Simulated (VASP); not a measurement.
Write the native input for VASP 6.6.1 that does the following.

```yaml
Task: single point
Functional: HSE06
Potentials_or_basis: VASP PAW PBE potentials, release 64 (Y_sv, N)
Cutoff: 520 eV
k_mesh: 6 × 6 × 6
Occupations: gaussian, width 0.01 eV
Spin: no spin polarisation
Dipole_correction: no
Grid_for_exact_exchange_PRECFOCK: Normal
Further_INCAR_settings: ALGO = Normal; EDIFF = 1e-06; NBANDS = 15
Share_of_exact_exchange: 0.25
Screening_parameter: 0.2079 1/Å
```

YN:

```
Y N
1.0
     0.00000    2.67244    2.56988
     2.67244    0.00000    2.56988
     2.67244    2.67244    0.00000
Y N
1 1
Direct
  0.00000 0.00000 0.00000
  0.25000 0.25000 0.25000
```

This cell differs from its parent crystal: epitaxial xy strain +1.5%.

One way to write it, as run:

POSCAR

```
YN
1.0
    0.0000000000      2.6724375874      2.5698812565
    2.6724375874      0.0000000000      2.5698812565
    2.6724375874      2.6724375874      0.0000000000
Y N
1 1
Direct
    0.0000000000      0.0000000000      0.0000000000
    0.2500000000      0.2500000000      0.2500000000
```

INCAR.step1

```
SYSTEM = YN
PREC = Accurate
ENCUT = 520
EDIFF = 1E-5
ISMEAR = 0
SIGMA = 0.01
LREAL = .False.
LASPH = .True.
NELM = 100
ALGO = Normal
ISIF = 2
LWAVE = .True.
NBANDS = 15
GGA = PE
```

INCAR.step2

```
SYSTEM = YN
PREC = Accurate
ENCUT = 520
EDIFF = 1E-6
ISMEAR = 0
SIGMA = 0.01
LREAL = .False.
LASPH = .True.
NELM = 100
ALGO = Normal
ISIF = 2
LWAVE = .False.
LCHARG = .True.
GGA = PE
LHFCALC = .True.
HFSCREEN = 0.2079
PRECFOCK = Normal
LELF = .True.
LVHAR = .True.
NBANDS = 15
ISTART = 1
```

KPOINTS

```
Automatic mesh
0
Gamma
  6 6 6
  0 0 0
```

Potentials or basis: VASP PAW PBE potentials, release 64 (Y_sv, N).

The run is started by

```console
$ cat potpaw_PBE.64/Y_sv/POTCAR potpaw_PBE.64/N/POTCAR > POTCAR
$ cp INCAR.step1 INCAR
$ mpirun -np 1 vasp_std > vasp.out
$ cp INCAR.step2 INCAR
$ mpirun -np 1 vasp_std > vasp.out
```

Results of the run:

* Pressure: -1.8 GPa
* Band gap on the k mesh: 2.97 eV (least direct gap 3.19 eV)

Caveat: the cell differs from its parent crystal (epitaxial xy strain +1.5%); the structure was generated, so it needn't be the stable form of YN; the PAW data sets were made with another functional, which shifts forces and pressure a little.

It took 95 min on 1 thread of AMD EPYC 7R13 Processor (Zen 3) (shared host), peak memory 0.27 GiB.
